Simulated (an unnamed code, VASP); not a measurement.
**Two plane-wave programs on WS2**

Contents of INCAR:

```
SYSTEM = WS2
PREC = Accurate ; ENCUT = 520
EDIFF = 1E-6 ; ISMEAR = 0
SIGMA = 0.05 ; LREAL = .False.
LASPH = .True. ; NELM = 80
ALGO = Normal ; ISIF = 2
LWAVE = .False. ; LCHARG = .False.
GGA = PE ; IVDW = 12
NBANDS = 20
```

KPOINTS

```
Automatic mesh
0
Gamma
  12 12 12
  0 0 0
```

Contents of POSCAR:

```
WS2
1.0
    1.5470500000      0.8931897339      5.1698666667
   -1.5470500000      0.8931897339      5.1698666667
    0.0000000000     -1.7863794679      5.1698666667
W S
1 2
Direct
    0.9993440419      0.9993440419      0.9993440419
    0.7527816504      0.7527816504      0.7527816504
    0.5791743077      0.5791743077      0.5791743077
```

Input for the unnamed code:

```yaml
crystal:
  lattice:
    - [1.54705, 0.8931897339, 5.1698666667]
    - [-1.54705, 0.8931897339, 5.1698666667]
    - [0.0, -1.7863794679, 5.1698666667]
  atoms:
    - { symbol: W, position: [0.9993440419, 0.9993440419, 0.9993440419] }
    - { symbol: S, position: [0.7527816504, 0.7527816504, 0.7527816504] }
    - { symbol: S, position: [0.5791743077, 0.5791743077, 0.5791743077] }
basis:
  ecutwfc: 420
kpoints:
  mp_grid: { grid: [12, 12, 12] }
hamiltonian:
  xc: pbe
  pseudopotentials: { kind: paw, paw: { folder: soft_1 } }
  dispersion: d3bj
scf:
  occupations: { method: gaussian, width: 0.05 }
output:
  forces: true
  stress: true
  eigenvalues: true
```

Alike in both runs: task single point; functional PBE; dispersion D3(BJ); k mesh 12 × 12 × 12; occupations gaussian, width 0.05 eV; no spin polarisation.

|  | VASP | unnamed code |
| --- | --- | --- |
| version | VASP 6.6.1 | unnamed code |
| potentials or method | VASP PAW PBE potentials, release 64 (W_sv, S) | scalar-relativistic, plane waves, PAW |
| plane-wave cutoff (eV) | 520 | 420 |
| valence electrons in the cell | 26 | 26 |

```tsv
	VASP	unnamed code	unnamed code less VASP
gap on the k mesh at the Fermi level (eV)	none	none	-
rms of the force components (eV/Å)	2.955	2.965	+0.0102
```

Atom by atom the forces differ by 0.010 eV/Å (rms over components). A gap of «none» marks a metal or a gap that the smearing closes.

Neither program's run includes spin-orbit coupling.

Cost of the runs:

|  | unnamed code | VASP |
| --- | --- | --- |
| wall time | 15 s | not given |
| run on | 1 thread | 1 core |
| processor | Arm Neoverse V1 | Intel Xeon 6975P-C (Granite Rapids) |
| launch command | `dft run input.yaml --threads 1 --pin off --max-ram 2048MiB --backend cpu --events-out ev --progress --plain --runs-dir out` | `mpirun -np 1 vasp_std > vasp.out` |

Each time is that of a single run on a shared host, so it is rough. A time includes anything else that the run computed. The unnamed code was a development build.
